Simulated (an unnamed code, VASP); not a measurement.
## Two plane-wave programs on PbI2

```
Pb I
1.0
     4.56408    0.00000    0.00000
    -2.28204    3.95261    0.00000
     0.00000    0.00000    7.04751
Pb I
1 2
Direct
  0.00000 0.00000 0.00000
  0.33333 0.66667 0.26671
  0.66667 0.33333 0.73329
```

Alike in both runs: task single point; functional PBE-based global hybrid with a share of 0.75 of exact exchange; k mesh 6 × 6 × 2; no spin polarisation.

|  | VASP | unnamed code |
| --- | --- | --- |
| version | VASP 6.6.1 | unnamed code |
| potentials or method | VASP PAW PBE potentials, release 64 (Pb_d, I) | plane waves |
| plane-wave cutoff (eV) | 400 | 420 |
| occupations | gaussian, width 0.01 eV | fixed |
| valence electrons in the cell | 28 | 48 |

The unnamed code gave:

```
gap on the k mesh at the Fermi level (eV)                     : 6.48
pressure (GPa)                                                : -0.2
traceless stress, the component that is largest in VASP (GPa) : -0.24
rms of the force components (eV/Å)                            : 0.119
```

Question: Estimate VASP's values.

Answer: gap on the k mesh at the Fermi level (eV): 6.52; pressure (GPa): -0.5; traceless stress, the component that is largest in VASP (GPa): -0.22; rms of the force components (eV/Å): 0.123.

VASP's potentials were made for PBE, not for PBE-based global hybrid. Atom by atom the forces differ by 0.003 eV/Å (rms over components). VASP's potentials hold 28 valence electrons a cell and the unnamed code's 48, so a difference there can come from the potentials and not from the codes. The unnamed code's warnings: stress exchange threshold loose, stress scf threshold loose.

The k mesh is coarse, so the values compare programs but aren't converged. Neither program's run includes spin-orbit coupling.

Cost of the runs:

- unnamed code: 64 s of wall time on 4 threads of an Arm Neoverse N1, started by `dft run input.yaml --threads 4 --pin off --max-ram 3686MiB --backend cpu --events-out ev --progress --plain --runs-dir out`.

Each run was timed once on a shared host, so it is rough. A run may also have computed things that aren't shown. The unnamed code was a development build.
